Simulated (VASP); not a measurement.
# H10SO4 in VASP: single point with PBE+D3(BJ)

Aim: the single point of H10SO4 with PBE+D3(BJ).

Program: VASP 6.6.1. These are calculated values, not measurements. Logs are shortened: lines on timing, memory, paths and dates and some standing lists are left out, and cuts for length are marked.

### Step 1. The cell of the first run

The cell holds a disordered packing, 15 atoms: a = 5.241 Å, b = 5.241 Å, c = 5.241 Å, α = 90.00°, β = 90.00°, γ = 90.00°.

### Step 2. Single point, PBE+D3(BJ)

File INCAR:

```
SYSTEM = H10SO4
PREC = Accurate
ENCUT = 1000
EDIFF = 1E-6
ISMEAR = -1
SIGMA = 0.05
LREAL = Auto
LASPH = .TRUE.
NELM = 120
ALGO = Normal
ISIF = 2
LWAVE = .FALSE.
LCHARG = .FALSE.
GGA = PE
IVDW = 12
NBANDS = 33
GGA_COMPAT = .FALSE.
```

File KPOINTS:

```
regular mesh
0
G
  1 1 1
  0 0 0
```

File POSCAR:

```
H10SO4
1.0
    5.2414830000      0.0000000000      0.0000000000
    0.0000000000      5.2414830000      0.0000000000
    0.0000000000      0.0000000000      5.2414830000
O H S
4 10 1
Direct
    0.1334251354      0.1751851234      0.1713718867
    0.9513755848      0.7171779138      0.4852689592
    0.7576706275      0.0314653239      0.8508812775
    0.5039599238      0.8257114366      0.2133063462
    0.2294774255      0.2871507601      0.0553422935
    0.2577242220      0.0353207861      0.2056305501
    0.8181212722      0.7794823207      0.3659109236
    0.8640328618      0.5642532630      0.5502051826
    0.8366452294     -0.0781606174      0.7166416002
    0.9024545615      0.0832607851      0.9652524309
    0.5915175685      0.8893170101      0.0524284674
    0.4347067097      0.6593066557      0.1678455928
    0.3128802134      0.6556687615      0.6547986064
    0.3424280048      0.2959577782      0.5864001101
    0.4629619597      0.4632555992      0.7407486726
```

Potentials or basis: VASP PAW PBE potentials, release 64 (O_h, H_h, S).

On the command line:

```sh
$ cat potpaw_PBE.64/O_h/POTCAR potpaw_PBE.64/H_h/POTCAR potpaw_PBE.64/S/POTCAR > POTCAR
$ mpirun -np 1 vasp_gam > vasp.out
```

OUTCAR:

```text
SYSTEM = H10SO4
   PREC = Accurate
   ENCUT = 1000
   EDIFF = 1E-6
   ISMEAR = -1
   LREAL = Auto
   LASPH = .TRUE.
   NELM = 120
   ISIF = 2
   GGA = PE
   IVDW = 12
 IVDW          = 12

 ion  position               nearest neighbor table
   1  0.133  0.175  0.171-   5 0.98   6 1.00
   2  0.951  0.717  0.485-   8 0.98   7 0.99
   3  0.758  0.031  0.851-   9 1.00  10 1.00
   4  0.504  0.826  0.213-  12 0.97  11 1.02
   5  0.229  0.287  0.055-   1 0.98
   6  0.258  0.035  0.206-   1 1.00
   7  0.818  0.779  0.366-   2 0.99
   8  0.864  0.564  0.550-   2 0.98
   9  0.837  0.922  0.717-   3 1.00
  10  0.902  0.083  0.965-   3 1.00
  11  0.592  0.889  0.052-   4 1.02
  12  0.435  0.659  0.168-   4 0.97
  13  0.313  0.656  0.655-  15 1.36
  14  0.342  0.296  0.586-  15 1.35
  15  0.463  0.463  0.741-  14 1.35  13 1.36

  LATTYP: Found a simple cubic cell.
 ALAT       =     5.2414830000

  Lattice vectors:

 A1 = (   5.2414830000,   0.0000000000,   0.0000000000)
 A2 = (   0.0000000000,   5.2414830000,   0.0000000000)
 A3 = (   0.0000000000,   0.0000000000,   5.2414830000)

Analysis of symmetry for initial positions (statically):
=====================================================================
 Subroutine PRICEL returns:
 Original cell was already a primitive cell.

 Routine SETGRP: Setting up the symmetry group for a
 simple cubic supercell.

 Subroutine GETGRP returns: Found  1 space group operations
 (whereof  1 operations were pure point group operations)
 out of a pool of 48 trial point group operations.

The static configuration has the point symmetry C_1 .

Analysis of symmetry for dynamics (positions and initial velocities):
=====================================================================
 Subroutine PRICEL returns:
 Original cell was already a primitive cell.

 Routine SETGRP: Setting up the symmetry group for a
 simple cubic supercell.

 Subroutine GETGRP returns: Found  1 space group operations
 (whereof  1 operations were pure point group operations)
 out of a pool of 48 trial point group operations.

The dynamic configuration has the point symmetry C_1 .

 Subroutine INISYM returns: Found  1 space group operations
 (whereof  1 operations are pure point group operations),
 and found     1 'primitive' translations

----------------------------------------------------------------------------------------

                                     Primitive cell

  volume of cell :     144.0000

  direct lattice vectors                    reciprocal lattice vectors
     5.241483000  0.000000000  0.000000000     0.190785699  0.000000000  0.000000000
     0.000000000  5.241483000  0.000000000     0.000000000  0.190785699  0.000000000
     0.000000000  0.000000000  5.241483000     0.000000000  0.000000000  0.190785699

  length of vectors
     5.241483000  5.241483000  5.241483000     0.190785699  0.190785699  0.190785699

  position of ions in fractional coordinates (direct lattice)
     0.133425135  0.175185123  0.171371887
     0.951375585  0.717177914  0.485268959
     0.757670627  0.031465324  0.850881278
     0.503959924  0.825711437  0.213306346
     0.229477426  0.287150760  0.055342293
     0.257724222  0.035320786  0.205630550
     0.818121272  0.779482321  0.365910924
     0.864032862  0.564253263  0.550205183
     0.836645229  0.921839383  0.716641600
     0.902454562  0.083260785  0.965252431
     0.591517569  0.889317010  0.052428467
     0.434706710  0.659306656  0.167845593
     0.312880213  0.655668762  0.654798606
     0.342428005  0.295957778  0.586400110
     0.462961960  0.463255599  0.740748673

  ion indices of the primitive-cell ions
   primitive index   ion index
                 1           1
                 2           2
                 3           3
                 4           4
                 5           5
                 6           6
                 7           7
                 8           8
                 9           9
                10          10
                11          11
                12          12
                13          13
                14          14
                15          15

----------------------------------------------------------------------------------------

 KPOINTS: regular mesh

Automatic generation of k-mesh.
 Grid dimensions read from file:
 generate k-points for:    1    1    1

 Generating k-lattice:

  Cartesian coordinates                     Fractional coordinates (reciprocal lattice)
     0.190785699  0.000000000  0.000000000     1.000000000  0.000000000  0.000000000
     0.000000000  0.190785699  0.000000000     0.000000000  1.000000000  0.000000000
     0.000000000  0.000000000  0.190785699     0.000000000  0.000000000  1.000000000

  Length of vectors
     0.190785699  0.190785699  0.190785699

  Shift w.r.t. Gamma in fractional coordinates (k-lattice)
     0.000000000  0.000000000  0.000000000

 Subroutine IBZKPT returns following result:
 ===========================================

 Found      1 irreducible k-points:

 Following reciprocal coordinates:
            Coordinates               Weight
  0.000000  0.000000  0.000000      1.000000
   k-points           NKPTS =      1   k-points in BZ     NKDIM =      1   number of bands    NBANDS=     33
   number of dos      NEDOS =    301   number of ions     NIONS =     15
   total plane-waves  NPLWV = 157464
   dimension x,y,z NGX =    54 NGY =   54 NGZ =   54
   dimension x,y,z NGXF=   108 NGYF=  108 NGZF=  108
   ions per type =               4  10   1
   NGX,Y,Z   is equivalent  to a cutoff of  17.13, 17.13, 17.13 a.u.
   NGXF,Y,Z  is equivalent  to a cutoff of  34.25, 34.25, 34.25 a.u.
 SYSTEM =  H10SO4
   PREC   = accura    normal or accurate (medium, high low for compatibility)
   ISTART =      0    job   : 0-new  1-cont  2-samecut
   ICHARG =      2    charge: 1-file 2-atom 10-const
   ISPIN  =      1    spin polarized calculation?
   LNONCOLLINEAR =      F non collinear calculations
   LSORBIT =      F    spin-orbit coupling
   LASPH  =      T    aspherical Exc in radial PAW
   ENCUT  = 1000.0 eV  73.50 Ry    8.57 a.u.  13.51 13.51 13.51*2*pi/ulx,y,z
   NELM   =    120;   NELMIN=  2; NELMDL= -5     # of ELM steps
   EDIFF  = 0.1E-05   stopping-criterion for ELM
   LREAL  =      T    real-space projection
   EDIFFG = 0.1E-04   stopping-criterion for IOM
   NSW    =      0    number of steps for IOM
   IBRION =     -1    ionic relax: 0-MD 1-quasi-New 2-CG
   NFREE  =      0    steps in history (QN), initial steepest desc. (CG)
   ISIF   =      2    stress and relaxation
   ISYM   =      2    0-nonsym 1-usesym 2-fastsym
   POTIM  = 0.5000    time-step for ionic-motion
   TEBEG  =    0.0;   TEEND  =   0.0 temperature during run
   PSTRESS=    0.0 pullay stress
   NELECT =      40.0000    total number of electrons
   NUPDOWN=      -1.0000    fix difference up-down
   EMIN   =  10.00;   EMAX   =-10.00  energy-range for DOS
   EFERMI =   0.00;   METHOD = LEGACY
   ISMEAR =    -1;   SIGMA  =   0.05  broadening in eV -4-tet -1-fermi 0-gaus
   EFERMI_NEDOS =   21; number of points for ismear=-14 and -15
   IALGO  =     38    algorithm
   IMIX   =      4    mixing-type and parameters
     AMIX     =   0.40;   BMIX     =  1.00
     AMIX_MAG =   1.60;   BMIX_MAG =  1.00
  volume/ion in A,a.u.               =       9.60        64.78
  Fermi-wavevector in a.u.,A,eV,Ry     =   1.068171  2.018550 15.524092  1.140989
  Thomas-Fermi vector in A             =   2.203810
   LORBIT       =      0    0 simple, 1 ext, 2 COOP (PROOUT), +10 PAW based schemes
   GGA     = PE    functional components
   LHFCALC =     F    Hartree Fock is set to
   AEXX    =    0.0000 exact exchange contribution
   IVDW    =    12    specifies the selected vdW correction
   LEPSILON=     F    determine dielectric tensor
   LRPA    =     F    only Hartree local field effects (RPA)
 non-spin polarized calculation
  energy-cutoff  :     1000.00
  volume of cell :      144.00
 maximum number of plane-waves:      5198
 NGX is ok and might be reduce to    54
   NGX = 27   NGY = 27   NGZ = 27

 number of electron      40.0000000 magnetization

 Free energy of the ion-electron system (eV)
  ---------------------------------------------------
  ext. energy  EPLUGINS =         0.00000000
  ---------------------------------------------------
  free energy    TOTEN  =       -69.62282167 eV

  energy without entropy =      -69.62282167  energy(sigma->0) =      -69.62282167

 E-fermi :  -0.7390     XC(G=0):  -7.4146

 val. band max:       -1.9413580554   @ k =   0.0000   0.0000   0.0000
 cond. band min:       2.6407892310   @ k =   0.0000   0.0000   0.0000
 fundamental gap:      4.5821472865
 Fermi energy:        -0.7389554325

 k-point     1 :       0.0000    0.0000    0.0000
  band No.  band energies     occupation
      1     -21.3463      2.00000
      2     -20.7188      2.00000
      3     -20.4313      2.00000
      4     -20.1799      2.00000
      5     -14.0662      2.00000
      6      -8.9397      2.00000
      7      -8.5592      2.00000
      8      -8.2360      2.00000
      9      -8.1010      2.00000
     10      -6.4922      2.00000
     11      -5.9594      2.00000
     12      -5.7485      2.00000
     13      -5.3801      2.00000
     14      -4.7208      2.00000
     15      -4.2310      2.00000
     16      -3.1449      2.00000
     17      -2.9388      2.00000
     18      -2.7513      2.00000
     19      -2.6213      2.00000
     20      -1.9414      2.00000
     21       2.6408      0.00000
     22       4.6515      0.00000
     23       5.0472      0.00000
     24       5.6292      0.00000
     25       7.1274      0.00000
     26       7.4999      0.00000
     27       8.1549      0.00000
     28       8.4498      0.00000
     29       9.3724      0.00000
     30       9.7374      0.00000
     31      10.0391      0.00000
     32      10.2314      0.00000
 [bands above 32 left out]

------------------------ aborting loop because EDIFF is reached ----------------------------------------

 Edisp (eV)   -0.73496

 E8    (eV) :    -0.1712

  FORCE on cell =-STRESS in cart. coord.  units (eV):
  Direction    XX          YY          ZZ          XY          YZ          ZX
  --------------------------------------------------------------------------------------
  -------------------------------------------------------------------------------------
  Total       0.46397     2.02991     1.66628    -0.42543    -0.38267    -0.56245
  in kB       5.16219    22.58525    18.53943    -4.73347    -4.25770    -6.25796
  external pressure =       15.43 kB  Pullay stress =        0.00 kB

 VOLUME and BASIS-vectors are now :
 -----------------------------------------------------------------------------
  energy-cutoff  :     1000.00
  volume of cell :      144.00
      direct lattice vectors                 reciprocal lattice vectors
     5.241483000  0.000000000  0.000000000     0.190785699  0.000000000  0.000000000
     0.000000000  5.241483000  0.000000000     0.000000000  0.190785699  0.000000000
     0.000000000  0.000000000  5.241483000     0.000000000  0.000000000  0.190785699

 POSITION                                       TOTAL-FORCE (eV/Angst)
 -----------------------------------------------------------------------------------
      0.69935      0.91823      0.89824         0.088725      0.117804      0.089007
      4.98662      3.75908      2.54353        -0.294939     -0.029038     -0.024786
      3.97132      0.16492      4.45988         0.154182     -0.041462     -0.045029
      2.64150      4.32795      1.11804        -0.028896     -0.120313      0.052560
      1.20280      1.50510      0.29008         0.002627      0.071666     -0.065099
      1.35086      0.18513      1.07781        -0.052181     -0.062667     -0.010138
      4.28817      4.08564      1.91792         0.039199     -0.065606      0.080744
      4.52881      2.95752      2.88389         0.148451      0.090429     -0.013258
      4.38526      4.83181      3.75626        -0.014898      0.025270      0.073252
      4.73020      0.43641      5.05935        -0.079568      0.015311     -0.017448
      3.10043      4.66134      0.27480         0.119887      0.063823     -0.099871
      2.27851      3.45574      0.87976         0.004233      0.024396      0.043374
      1.63996      3.43668      3.43212         0.065371     -0.090858     -0.004080
      1.79483      1.55126      3.07361         0.050204      0.051643      0.012301
      2.42661      2.42815      3.88262        -0.202397     -0.050398     -0.071527
 -----------------------------------------------------------------------------------
    total drift:                               -0.003651     -0.023645     -0.004795

  FREE ENERGIE OF THE ION-ELECTRON SYSTEM (eV)
  ---------------------------------------------------
  free  energy   TOTEN  =       -70.3577802609 eV

  energy  without entropy=      -70.3577802608  energy(sigma->0) =      -70.35778026
```

Run time: 29 s. Hardware: 1 thread of Intel Xeon Platinum 8375C at 2.90GHz (Ice Lake), shared host; peak memory 0.39 GiB.

What came out:

```
Free energy                : -70.3578 eV
Pressure                   : 1.5 GPa
Largest force              : 0.297 eV/Å
Dispersion energy per atom : -0.049 eV
```

Forces on the atoms (eV/Å):
```
O    0.089  0.118  0.089
O   -0.295 -0.029 -0.025
O    0.154 -0.041 -0.045
O   -0.029 -0.120  0.053
H    0.003  0.072 -0.065
H   -0.052 -0.063 -0.010
H    0.039 -0.066  0.081
H    0.148  0.090 -0.013
H   -0.015  0.025  0.073
H   -0.080  0.015 -0.017
H    0.120  0.064 -0.100
H    0.004  0.024  0.043
H    0.065 -0.091 -0.004
H    0.050  0.052  0.012
S   -0.202 -0.050 -0.072
```

Stress tensor (GPa, compression positive):
```
 0.52 -0.47 -0.63
-0.47  2.26 -0.43
-0.63 -0.43  1.85
```

Levels at points of the mesh, in eV from the Fermi level:
```csv
k point,band 18,band 19,band 20,band 21,band 22,band 23
"(0.00, 0.00, 0.00)",-2.01,-1.88,-1.20,3.38,5.39,5.79
```

Caveat: the k points lie up to 1.20 Å⁻¹ apart, too coarse for converged energies, forces and pressures.
